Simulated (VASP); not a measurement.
A run of VASP 6.6.1 is set up as follows.

INCAR

```
SYSTEM = InP
PREC = Accurate
ENCUT = 500
EDIFF = 1E-6
ISMEAR = 0
SIGMA = 0.02
LREAL = .False.
LASPH = .True.
NELM = 120
ALGO = Normal
ISIF = 2
LWAVE = .False.
LCHARG = .False.
GGA = PE
NBANDS = 16
GGA_COMPAT = .False.
```

The input KPOINTS:

```
Automatic mesh
0
Gamma
  8 8 8
  0 0 0
```

POSCAR

```
InP
1.0
    0.0000000000      2.9799784690      2.9799784690
    2.9799784690      0.0000000000      2.9799784690
    2.9799784690      2.9799784690      0.0000000000
In P
1 1
Direct
    0.0000000000      0.0000000000      0.0000000000
    0.2500000000      0.2500000000      0.2500000000
```

Potentials or basis: VASP PAW PBE potentials, release 64 (In_d, P).

The run is started by

```bash
$ cat potpaw_PBE.64/In_d/POTCAR potpaw_PBE.64/P/POTCAR > POTCAR
$ mpirun -np 1 vasp_std > vasp.out
```

Question: Estimate the band gap on the k mesh.

Answer: 0.44 eV.

Question: What does it give for the pressure?

Answer: -0.1 GPa.

Caveat: semilocal functionals underestimate gaps, and a narrow one can read as zero; spin-orbit coupling is left out, which moves the levels of the heavy elements.

Time and hardware: the PBE single point behind this (2 atoms in its input) took 18 s on one MPI rank of Intel Xeon (Emerald Rapids). The host was shared with other jobs.
